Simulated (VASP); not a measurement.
# Mn3Si (P4/mmm) in VASP: settings compared, part 2 of 2

VASP 6.6.1.

### Step 3. Single point, LDA, collinear spin, ferromagnetic start

INCAR

```
PREC = Accurate
ENCUT = 520
EDIFF = 1E-6
ISMEAR = -1
SIGMA = 0.05
LREAL = False
LASPH = True
NELM = 150
ALGO = Normal
ISIF = 2
LWAVE = False
LCHARG = False
ISPIN = 2
MAGMOM = 4 4 4 0
LORBIT = 11
LMAXMIX = 4
NBANDS = 34
```

KPOINTS

```
Automatic mesh
0
Gamma
  10 10 5
```

POSCAR

```
Mn3Si
1.0
    2.7912010000      0.0000000000      0.0000000000
    0.0000000000      2.7912010000      0.0000000000
    0.0000000000      0.0000000000      5.6843340000
Mn Si
3 1
Direct
    0.5000000000      0.5000000000      0.0000000000
    0.0000000000      0.0000000000      0.2534490000
    0.0000000000      0.0000000000      0.7465510000
    0.5000000000      0.5000000000      0.5000000000
```

Potentials or basis: VASP PAW LDA potentials, release 64 (Mn_pv, Si).

Run with:

```console
> cat potpaw_LDA.64/Mn_pv/POTCAR potpaw_LDA.64/Si/POTCAR > POTCAR
> mpirun -np 1 vasp_std > vasp.out
```

OUTCAR:

```text
PREC = Accurate
   ENCUT = 520
   EDIFF = 1E-6
   ISMEAR = -1
   LREAL = False
   LASPH = True
   NELM = 150
   ISIF = 2
   ISPIN = 2
   LORBIT = 11

 ion  position               nearest neighbor table
   1  0.500  0.500  0.000-   2 2.44   3 2.44   2 2.44   3 2.44   2 2.44   3 2.44   2 2.44   3 2.44
                             4 2.84   4 2.84
   2  0.000  0.000  0.253-   4 2.42   4 2.42   4 2.42   4 2.42   1 2.44   1 2.44   1 2.44   1 2.44
                             3 2.80   3 2.88
   3  0.000  0.000  0.747-   4 2.42   4 2.42   4 2.42   4 2.42   1 2.44   1 2.44   1 2.44   1 2.44
                             2 2.80   2 2.88
   4  0.500  0.500  0.500-   2 2.42   3 2.42   2 2.42   3 2.42   2 2.42   3 2.42   2 2.42   3 2.42
                             1 2.84   1 2.84

  LATTYP: Found a simple tetragonal cell.
 ALAT       =     2.7912010000
 C/A-ratio  =     2.0365190468

  Lattice vectors:

 A1 = (   2.7912010000,   0.0000000000,   0.0000000000)
 A2 = (   0.0000000000,   2.7912010000,   0.0000000000)
 A3 = (   0.0000000000,   0.0000000000,   5.6843340000)

Analysis of symmetry for initial positions (statically):
=====================================================================
 Subroutine PRICEL returns:
 Original cell was already a primitive cell.

 Routine SETGRP: Setting up the symmetry group for a
 simple tetragonal supercell.

 Subroutine GETGRP returns: Found 16 space group operations
 (whereof 16 operations were pure point group operations)
 out of a pool of 16 trial point group operations.

The static configuration has the point symmetry D_4h.

Analysis of symmetry for dynamics (positions and initial velocities):
=====================================================================
 Subroutine PRICEL returns:
 Original cell was already a primitive cell.

 Routine SETGRP: Setting up the symmetry group for a
 simple tetragonal supercell.

 Subroutine GETGRP returns: Found 16 space group operations
 (whereof 16 operations were pure point group operations)
 out of a pool of 16 trial point group operations.

[... 169 lines left out ...]

 val. band max:       10.8677174196   @ k =   0.5000   0.4000   0.4000
 cond. band min:      10.8808720635   @ k =   0.2000   0.1000   0.0000
 fundamental gap:      0.0131546439
 Fermi energy:        10.8683326914

 spin component 1

 k-point     1 :       0.0000    0.0000    0.0000
  band No.  band energies     occupation
      1     -37.5341      1.00000
      2     -37.4329      1.00000
      3     -37.4329      1.00000
      4     -36.5387      1.00000
      5     -36.4164      1.00000
      6     -36.4164      1.00000
[... 853 lines left out ...]
     32      20.4663      0.00000
     33      22.7345      0.00000

 [... further k-points ...]

 spin component 2

 k-point     1 :       0.0000    0.0000    0.0000
  band No.  band energies     occupation
      1     -36.6691      1.00000
      2     -36.6315      1.00000
      3     -36.6315      1.00000
      4     -36.6314      1.00000
      5     -36.5166      1.00000
      6     -36.5166      1.00000
[... 853 lines left out ...]
     32      20.5089      0.00000
     33      22.8612      0.00000

 [... further k-points ...]

 [bands above 33 left out]

------------------------ aborting loop because EDIFF is reached ----------------------------------------

  FORCE on cell =-STRESS in cart. coord.  units (eV):
  Direction    XX          YY          ZZ          XY          YZ          ZX
  --------------------------------------------------------------------------------------
  -------------------------------------------------------------------------------------
  Total       -5.4318269     -5.4318269     -5.0866593      0.0000000      0.0000000      0.0000000
  in kB     -196.5145397   -196.5145397   -184.0269475      0.0000000      0.0000000      0.0000000
  external PRESSURE =    -192.3520090 kB  Pullay stress =       0.0000000 kB

 VOLUME and BASIS-vectors are now :
 -----------------------------------------------------------------------------
  energy-cutoff  :      520.00
  volume of cell :       44.29
      direct lattice vectors                 reciprocal lattice vectors
     2.791201000  0.000000000  0.000000000     0.358268717  0.000000000  0.000000000
     0.000000000  2.791201000  0.000000000     0.000000000  0.358268717  0.000000000
     0.000000000  0.000000000  5.684334000     0.000000000  0.000000000  0.175922105

 POSITION                                       TOTAL-FORCE (eV/Angst)
 -----------------------------------------------------------------------------------
      1.39560      1.39560      0.00000         0.000000     -0.000000      0.000000
      0.00000      0.00000      1.44069        -0.000000     -0.000000     -0.235053
      0.00000      0.00000      4.24365         0.000000      0.000000      0.235053
      1.39560      1.39560      2.84217         0.000000     -0.000000      0.000000
 -----------------------------------------------------------------------------------
    total drift:                                0.000000     -0.000000     -0.000000

  FREE ENERGIE OF THE ION-ELECTRON SYSTEM (eV)
  ---------------------------------------------------
  free  energy   TOTEN  =       -37.3029101097 eV

  energy  without entropy=      -37.2724004578  energy(sigma->0) =      -37.28765528

 total charge

# of ion       s       p       d       tot
------------------------------------------
    1        0.397   6.383   5.114  11.893
    2        0.368   6.371   5.287  12.026
    3        0.368   6.371   5.287  12.026
    4        0.727   0.911   0.000   1.638
--------------------------------------------------
tot          1.859  20.037  15.687  37.583

 magnetization (x)

# of ion       s       p       d       tot
------------------------------------------
    1        0.005   0.002   1.112   1.119
    2       -0.002  -0.006  -0.118  -0.126
    3       -0.002  -0.006  -0.118  -0.126
    4        0.009   0.007   0.000   0.016
--------------------------------------------------
tot          0.009  -0.002   0.876   0.884
```

OSZICAR:

```text
N       E                     dE             d eps       ncg     rms          rms(c)
DAV:   1     0.488386510430E+03    0.48839E+03   -0.23676E+04  8624   0.166E+03
DAV:   2    -0.100435790810E+02   -0.49843E+03   -0.47436E+03  8584   0.474E+02
DAV:   3    -0.376644333797E+02   -0.27621E+02   -0.26723E+02  9364   0.126E+02
[... 12 lines left out ...]
DAV:  16    -0.373027218796E+02   -0.29033E-03   -0.14154E-03 10584   0.287E-01    0.811E-02
DAV:  17    -0.373028879052E+02   -0.16603E-03   -0.19031E-03 10580   0.364E-01    0.233E-02
DAV:  18    -0.373029081359E+02   -0.20231E-04   -0.26445E-04  9470   0.104E-01    0.143E-02
DAV:  19    -0.373029100568E+02   -0.19209E-05   -0.14910E-05  8818   0.303E-02    0.573E-03
DAV:  20    -0.373029101097E+02   -0.52811E-07   -0.76191E-07  4466   0.950E-03
   1 F= -.37302910E+02 E0= -.37287655E+02  d E =-.305097E-01  mag=     0.9064
```

Run time: 3 min. Hardware: 1 thread of Intel Xeon Platinum 8259CL at 2.50GHz (Skylake/Cascade Lake), shared host; peak memory 0.24 GiB.

Results:

```yaml
Free_energy: -37.3029 eV
Pressure: -19.2 GPa
Largest_force: 0.235 eV/Å
Net_moment: 0.91 μB per cell
Site_moments: Mn +1.12, -0.13 (each value once); Si +0.02 μB
Valence_electrons_inside_the_program's_atomic_spheres: Mn 11.89, 12.03 (each value once); Si 1.64
```

Forces on the atoms (eV/Å):
```
Mn   0.000  0.000  0.000
Mn   0.000  0.000 -0.235
Mn   0.000  0.000  0.235
Si   0.000  0.000  0.000
```

Levels at points of the mesh, in eV from the Fermi level:
Spin up:
| k point | band 19 | band 20 | band 21 | band 22 | band 23 | band 24 | band 25 | band 26 |
| --- | --- | --- | --- | --- | --- | --- | --- | --- |
| (0.00, 0.00, 0.00) | -1.12 | -1.06 | -1.01 | 0.25 | 0.41 | 0.85 | 0.85 | 1.02 |
| (0.50, 0.00, 0.00) | -1.14 | -1.08 | -0.54 | -0.18 | 0.37 | 0.49 | 0.72 | 1.01 |
| (0.50, 0.50, 0.00) | -0.84 | -0.36 | -0.13 | -0.13 | 0.20 | 1.05 | 1.05 | 1.10 |
Spin down:
```csv
k point,band 18,band 19,band 20,band 21,band 22,band 23,band 24,band 25
"(0.00, 0.00, 0.00)",-0.95,-0.95,-0.64,-0.53,0.29,1.08,1.08,1.08
"(0.50, 0.00, 0.00)",-1.17,-1.10,-0.63,-0.59,0.21,0.25,0.94,1.08
"(0.50, 0.50, 0.00)",-0.82,-0.79,-0.05,-0.05,0.79,0.96,1.01,1.06
```

Caveat: the cell stands under tension.
